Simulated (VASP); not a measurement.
A run of VASP 6.6.1 is set up as follows.

INCAR

```
ALGO = Normal
EDIFF = 1E-6
ENCUT = 600
GGA = PE
GGA_COMPAT = False
ISIF = 2
ISMEAR = 0
LASPH = True
LCHARG = False
LREAL = False
LWAVE = False
NBANDS = 16
NELM = 120
PREC = Accurate
SIGMA = 0.1
```

Contents of KPOINTS:

```
k-points
0
Gamma
  6 6 6
```

Contents of POSCAR:

```
BiC
1.0
    0.0000000000      2.6899353926      2.6899353926
    2.6899353926      0.0000000000      2.6899353926
    2.6899353926      2.6899353926      0.0000000000
Bi C
1 1
Direct
    0.0000000000      0.0000000000      0.0000000000
    0.5000000000      0.5000000000      0.5000000000
```

Potentials or basis: VASP PAW PBE potentials, release 64 (Bi_d, C).

Run with:

```console
$ cat potpaw_PBE.64/Bi_d/POTCAR potpaw_PBE.64/C/POTCAR > POTCAR
$ mpirun -np 1 vasp_std > vasp.out
```

Question: Predict the pressure.

Answer: -10.1 GPa.

Question: Estimate the band gap on the k mesh.

Answer: Zero (an odd number of electrons rules out a gap without spin polarisation).

Caveat: the cell stands under tension; spin-orbit coupling is left out, which moves the levels of the heavy elements; an odd number of electrons without spin polarisation forces a metal; a magnetic or distorted state may lie lower.

Timing: the PBE single point behind this (2 atoms in its input) took 16 s (wall time) on one MPI rank of Intel Xeon 8259CL. The host was shared with other jobs.
